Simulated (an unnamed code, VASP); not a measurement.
**One calculation of Co3F, two programs**

File INCAR:

```
PREC = Accurate
ENCUT = 600
EDIFF = 1E-6
ISMEAR = 0
SIGMA = 0.1
LREAL = F
LASPH = T
NELM = 150
ALGO = Normal
ISIF = 3
LWAVE = F
LCHARG = F
ISPIN = 2
MAGMOM = 2.22 2.22 2.22 0.19
LORBIT = 11
LMAXMIX = 4
GGA = PE
IBRION = 2
NSW = 90
EDIFFG = -0.04
```

File KPOINTS:

```
regular mesh
0
Gamma
  6 6 6
```

POSCAR

```
Co3F
1.0
    3.4136635825      0.0000000000      0.0000000000
    0.0000000000      3.4136635825      0.0000000000
    0.0000000000      0.0000000000      3.4136635825
Co F
3 1
Direct
    0.0000000000      0.5000000000      0.5000000000
    0.5000000000      0.0000000000      0.5000000000
    0.5000000000      0.5000000000      0.0000000000
    0.0000000000      0.0000000000      0.0000000000
```

Input for the unnamed code:

```yaml
crystal:
  lattice:
    - [3.4136635825, 0.0, 0.0]
    - [0.0, 3.4136635825, 0.0]
    - [0.0, 0.0, 3.4136635825]
  atoms:
    - { symbol: Co, position: [0.0, 0.5, 0.5], spin: 2.22 }
    - { symbol: Co, position: [0.5, 0.0, 0.5], spin: 2.22 }
    - { symbol: Co, position: [0.5, 0.5, 0.0], spin: 2.22 }
    - { symbol: F, position: [0.0, 0.0, 0.0], spin: 0.19 }
basis:
  ecutwfc: 420
kpoints:
  mp_grid: { grid: [6, 6, 6] }
hamiltonian:
  xc: pbe
scf:
  occupations: { method: gaussian, width: 0.1 }
  lower_state_search: "off"
output:
  forces: true
  stress: true
  eigenvalues: true
  populations: true
magnetization:
  spin_polarized: true
relax:
  adjacent_minimum: "off"
  f_tol: 0.04
  max_steps: 70
  cell: { stress_tol: 0.4 }
```

Alike in both runs: task relaxation of cell and atoms; functional PBE; k mesh 6 × 6 × 6; occupations gaussian, width 0.1 eV; collinear spin.

```csv
,VASP,unnamed code
version,VASP 6.6.1,unnamed code
potentials or method,"VASP PAW PBE potentials, release 64 (Co, F), cutoff 600 eV","scalar-relativistic, plane waves, PAW"
valence electrons in the cell,34,58
```

|  | VASP | unnamed code | unnamed code less VASP |
| --- | --- | --- | --- |
| gap on the k mesh at the Fermi level, each at its own relaxed structure (eV) | none | none | - |
| net moment per atom (μB) | 1.56 | 1.56 | 0.000 |
| size of the moment on the site where the two differ most (μB) | 2.04 | 2.06 | +0.023 |
| relaxed volume (Å³/atom) | 11.69 | 11.72 | +0.035 |
| relaxed length of the cell vector where the two differ most in proportion (Å) | 3.603 | 3.606 | +0.0036 |

Site moments also hang on the region over which each program counts them. A gap of «none» marks a metal or a gap that the smearing closes. VASP's potentials hold 34 valence electrons a cell and the unnamed code's 58, so a difference there can come from the potentials and not from the codes.

Noted on VASP's run: the volume moved by over 15 %.

Time and hardware:

- unnamed code: 19 s of wall time on 1 thread of an Intel Xeon 6975P-C (Granite Rapids), started by `dft run input.yaml --threads 1 --pin off --max-ram 2560MiB --backend cpu --events-out ev --progress --plain --runs-dir out`.

Each run was timed once on a host shared with other jobs, which can slow it. The unnamed code's time covers its whole relaxation, of 8 steps. The unnamed code was a development build. These times show the scale of the cost.
